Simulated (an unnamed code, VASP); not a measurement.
## MnHg in VASP and in the unnamed code

```xyz
4
Lattice="3.2880 0.0000 0.0000 0.0000 3.2880 0.0000 0.0000 0.0000 6.6260" Properties=species:S:1:pos:R:3 pbc="T T T"
Mn    1.6440    1.6440    1.6565
Mn    1.6440    1.6440    4.9695
Hg    0.0000    0.0000    0.0000
Hg    0.0000    0.0000    3.3130
```

Alike in both runs: task single point; functional RPBE; k mesh 11 × 11 × 6; occupations fermi-dirac, width 0.05 eV; collinear spin.

|  | VASP | unnamed code |
| --- | --- | --- |
| version | VASP 6.6.1 | unnamed code |
| potentials or method | VASP PAW PBE potentials, release 64 (Mn_pv, Hg), cutoff 520 eV | all-electron LAPW, scalar-relativistic |

The unnamed code gave:

- gap on the k mesh at the Fermi level (eV): none
- pressure (GPa): 5.3
- traceless stress, the component that is largest in VASP (GPa): 0.10
- net moment per atom (μB): 0.00
- size of the moment on the site where the two differ most (μB): 3.97

Problem. What did VASP give for the same quantities?

Solution. gap on the k mesh at the Fermi level (eV): none; pressure (GPa): 5.8; traceless stress, the component that is largest in VASP (GPa): 0.09; net moment per atom (μB): 0.00; size of the moment on the site where the two differ most (μB): 3.84.

VASP's potentials were made for PBE, not for RPBE. Site moments also hang on the region over which each program counts them. A gap of «none» marks a metal or a gap that the smearing closes. The unnamed code ran all-electron here, and VASP with PAW potentials.

Spin-orbit coupling is off throughout.

Time and hardware:

- unnamed code: 77 s of wall time on 2 threads of an Arm Neoverse V2, started by `dft run input.yaml --threads 2 --pin off --max-ram 6144MiB --backend cpu --events-out ev --progress --plain --runs-dir out`.

Each run was timed once on a host shared with other jobs, which can slow it. A run may also have computed things that aren't shown. The unnamed code was a development build. These times show the scale of the cost.
